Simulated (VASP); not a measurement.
# GaP: single point with PBE+D3(BJ)

GaP, a slab with vacuum:

```
CELL_PARAMETERS angstrom
3.88110 0.00000 0.00000
-1.94055 3.36113 0.00000
0.00000 0.00000 18.29081
ATOMIC_POSITIONS crystal
Ga 0.33333 0.66667 0.26764
Ga 0.00000 0.00000 0.57137
P 0.66667 0.33333 0.24603
P 0.33333 0.66667 0.54975
```

```json
{
 "Program": "VASP 6.6.1",
 "Task": "single point",
 "Functional": "PBE",
 "Dispersion": "D3(BJ)",
 "Potentials or basis": "VASP PAW PBE potentials, release 64 (Ga_d, P)",
 "Cutoff": "400 eV",
 "k mesh": "9 × 9 × 1",
 "Occupations": "gaussian, width 0.05 eV",
 "Spin": "no spin polarisation"
}
```

The largest force is 0.042 eV/Å, the band gap on the k mesh is 0.95 eV (least direct gap 1.37 eV) and the dispersion energy per atom is -0.146 eV.

Forces in eV/Å, atoms in the order of the input:
```
Ga   0.000  0.000  0.042
Ga   0.000  0.000 -0.018
P    0.000  0.000  0.014
P    0.000  0.000 -0.037
```

Levels at points of the mesh, in eV from the valence-band top:
```csv
k point,band 16,band 17,band 18,band 19,band 20,band 21
"(0.00, 0.00, 0.00)",-1.24,-0.42,-0.42,0.95,1.77,2.95
```

It took 54 s on 1 thread of Intel(R) Xeon(R) 6975P-C (Granite Rapids), with other jobs on the host, peak memory 0.3 GiB.
